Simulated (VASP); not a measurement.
**Sn3TeO2: single point with PBE**

Crystal: Sn3TeO2.

```
CELL_PARAMETERS angstrom
5.36692 0.00000 0.00000
-2.68346 4.64789 0.00000
0.00000 0.00000 6.13155
ATOMIC_POSITIONS crystal
Sn 0.50000 0.00000 0.00000
Sn 0.00000 0.50000 0.00000
Sn 0.50000 0.50000 0.00000
Te 0.00000 0.00000 0.50000
O 0.33333 0.66667 0.00000
O 0.66667 0.33333 0.00000
```

The cell was generated, and may not be a known phase.

```json
{
  "Program": "VASP 6.6.1",
  "Task": "single point",
  "Functional": "PBE",
  "Potentials or basis": "VASP PAW PBE potentials, release 64 (Sn_d, Te, O)",
  "Cutoff": "520 eV",
  "k mesh": "6 × 6 × 4",
  "Occupations": "gaussian, width 0.1 eV",
  "Spin": "no spin polarisation"
}
```

The pressure is 94.5 GPa and the band gap on the k mesh is zero (bands 30 and 31 overlap by 0.43 eV).

Stress tensor (GPa, compression positive):
```
145.70   0.00   0.00
  0.00 145.70   0.00
  0.00   0.00  -7.97
```

Levels at points of the mesh, in eV from the Fermi level:
| k point | band 26 | band 27 | band 28 | band 29 | band 30 | band 31 | band 32 | band 33 | band 34 | band 35 |
| --- | --- | --- | --- | --- | --- | --- | --- | --- | --- | --- |
| (0.00, 0.00, 0.00) | -2.63 | -2.15 | -2.15 | -0.12 | -0.12 | 0.68 | 0.68 | 1.82 | 2.04 | 2.24 |
| (0.50, 0.00, 0.00) | -2.24 | -1.97 | -1.58 | -0.95 | -0.53 | -0.11 | 0.24 | 1.08 | 1.48 | 2.55 |
| (0.00, 0.00, 0.50) | -1.56 | -1.56 | -1.14 | -1.14 | -0.56 | -0.29 | 0.41 | 0.41 | 2.52 | 2.52 |
| (0.50, 0.00, 0.50) | -2.55 | -2.30 | -1.79 | -0.90 | 0.00 | 0.33 | 0.69 | 1.36 | 1.79 | 2.46 |

Wall time 87 s on 1 thread of Intel(R) Xeon(R) Platinum 8488C (Sapphire Rapids), with other jobs on the host, peak memory 0.32 GiB.

Caveat: the stress differs along the axes, from -8 to 146 GPa; semilocal functionals underestimate gaps, and a narrow one can read as zero; spin-orbit coupling is left out, which moves the levels of the heavy elements.
